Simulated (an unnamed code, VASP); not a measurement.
**MgZr2O2 in VASP and in the unnamed code**

```
CELL_PARAMETERS angstrom
-2.35289 2.35289 3.30309
2.35289 -2.35289 3.30309
2.35289 2.35289 -3.30309
ATOMIC_POSITIONS crystal
Mg 0.50000 0.50000 0.00000
Zr 0.50000 0.00000 0.50000
Zr 0.00000 0.50000 0.50000
O 0.75000 0.25000 0.50000
O 0.25000 0.75000 0.50000
```

Alike in both runs: task relaxation of cell and atoms; functional PBE; k mesh 6 × 6 × 6; occupations gaussian, width 0.1 eV; no spin polarisation.

|  | VASP | unnamed code |
| --- | --- | --- |
| version | VASP 6.6.1 | unnamed code |
| potentials or method | VASP PAW PBE potentials, release 64 (Mg, Zr_sv, O), cutoff 600 eV | scalar-relativistic, plane waves, PAW |
| valence electrons in the cell | 38 | 46 |

The unnamed code gave:

| Item | Value |
| --- | --- |
| gap on the k mesh at the Fermi level, each at its own relaxed structure (eV) | none |
| relaxed volume (Å³/atom) | 26.92 |
| relaxed cell length with the largest relative difference (Å) | 5.725 |

Task: What did VASP give for the same quantities?

Result: gap on the k mesh at the Fermi level, each at its own relaxed structure (eV): none; relaxed volume (Å³/atom): 26.22; relaxed cell length with the largest relative difference (Å): 5.685.

A gap of «none» marks a metal or a gap that the smearing closes. VASP's potentials hold 38 valence electrons a cell and the unnamed code's 46, so a difference there can come from the potentials and not from the codes.

Noted on VASP's run: the volume moved by over 15 %.

How long it took:

- unnamed code: 69 s of wall time on 1 thread of an Arm Neoverse V1, started by `dft run input.yaml --threads 1 --pin off --max-ram 2560MiB --backend cpu --events-out ev --progress --plain --runs-dir out`.

Each run was timed once on a host shared with other jobs, which can slow it. The unnamed code's time covers its whole relaxation, of 13 steps. The unnamed code was a development build.
